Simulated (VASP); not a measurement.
A run of VASP 6.6.1:

File POSCAR:

```
BiB2As
1.0
    1.8177519261      1.0494795638      5.9627433999
   -1.8177519261      1.0494795638      5.9627433999
    0.0000000000     -2.0989591277      5.9627433999
As Bi B
1 1 2
Direct
    0.0019147744      0.0019147744      0.0019147744
    0.4992215510      0.4992215510      0.4992215510
    0.6326636108      0.6326636108      0.6326636108
    0.1162000640      0.1162000640      0.1162000640
```

File INCAR.step1:

```
SYSTEM = BiB2As
  PREC = Accurate
  ENCUT = 500
  EDIFF = 1E-8
  ISMEAR = 0
  SIGMA = 0.01
  LREAL = .False.
  LASPH = .True.
  NELM = 100
  ALGO = Normal
  LWAVE = .True.
  LCHARG = .False.
```

The input INCAR.step2:

```
SYSTEM = BiB2As
  PREC = Accurate
  ENCUT = 500
  EDIFF = 1E-8
  ISMEAR = 0
  SIGMA = 0.01
  LREAL = .False.
  LASPH = .True.
  NELM = 1
  ALGO = Exact
  LWAVE = .True.
  LCHARG = .False.
  NBANDS = 270
  LOPTICS = .True.
  ISTART = 1
```

INCAR.step3

```
SYSTEM = BiB2As
  PREC = Accurate
  ENCUT = 500
  EDIFF = 1E-8
  ISMEAR = 0
  SIGMA = 0.01
  LREAL = .False.
  LASPH = .True.
  ALGO = EVGW0
  LWAVE = .False.
  LCHARG = .False.
  NELMGW = 1
  NBANDS = 270
  ENCUTGW = 140.0
  NOMEGA = 48
  PRECFOCK = Fast
  ISTART = 1
  NBANDSGW = 22
```

KPOINTS

```
regular mesh
0
Gamma
  4 4 4
  0 0 0
```

Potentials or basis: VASP PAW LDA potentials, release 64 (As_GW, Bi_d_GW, B_GW).

Launch:

```sh
$ cat potpaw_LDA.64/As_GW/POTCAR potpaw_LDA.64/Bi_d_GW/POTCAR potpaw_LDA.64/B_GW/POTCAR > POTCAR
$ cp INCAR.step1 INCAR
$ mpirun -np 1 vasp_std > vasp.out
$ cp INCAR.step2 INCAR
$ mpirun -np 1 vasp_std > vasp.out
$ cp INCAR.step3 INCAR
$ mpirun -np 1 vasp_std > vasp.out
```

Hardware: 1 thread of Intel(R) Xeon(R) 6975P-C (Granite Rapids) (shared host).

Estimate the wall time of this run.

Wall time 47 min on 1 thread of Intel(R) Xeon(R) 6975P-C (Granite Rapids), on a shared host, peak memory 1.2 GiB. Counts: k points 13.
